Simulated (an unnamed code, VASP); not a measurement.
# GeP5 in VASP and in the unnamed code

```
CELL_PARAMETERS angstrom
0.00000 3.70664 3.70664
3.70664 0.00000 3.70664
3.70664 3.70664 0.00000
ATOMIC_POSITIONS crystal
Ge 0.00000 0.00000 0.00000
P 0.25000 0.25000 0.25000
P 0.61138 0.61138 0.61138
P 0.16587 0.61138 0.61138
P 0.61138 0.61138 0.16587
P 0.61138 0.16587 0.61138
```

Change from the starting cell: species swapped into the CaAu5 type (F-43m, No. 216).

Alike in both runs: functional PBE; k mesh 10 × 10 × 10; occupations gaussian, width 0.1 eV; no spin polarisation.

The unnamed code relaxed the structure, and its values are those at the end. VASP's run is a single point on that final structure, the one shown.

|  | VASP | unnamed code |
| --- | --- | --- |
| version | VASP 6.6.1 | unnamed code |
| potentials or method | VASP PAW PBE potentials, release 64 (Ge_d, P) | scalar-relativistic, plane waves, PAW |
| plane-wave cutoff (eV) | 520 | 420 |
| valence electrons in the cell | 39 | 39 |

|  | VASP | unnamed code | unnamed code less VASP |
| --- | --- | --- | --- |
| gap on the k mesh at the Fermi level (eV) | none | none | - |
| pressure (GPa) | -0.2 | 0.0 | +0.21 |
| rms of the force components (eV/Å) | 0.038 | 0.002 | -0.0362 |

A gap of «none» marks a metal or a gap that the smearing closes.

Time and hardware:

- unnamed code: 158 s of wall time on 1 thread of an Intel Xeon at 2.5 GHz (Skylake/Cascade Lake), started by `dft run input.yaml --threads 1 --pin off --max-ram 2560MiB --backend cpu --events-out ev --progress --plain --runs-dir out`.

Each time is that of a single run on a shared host, so it is rough. The unnamed code's time covers its whole relaxation, of 7 steps. The unnamed code was a development build. These times show the scale of the cost.
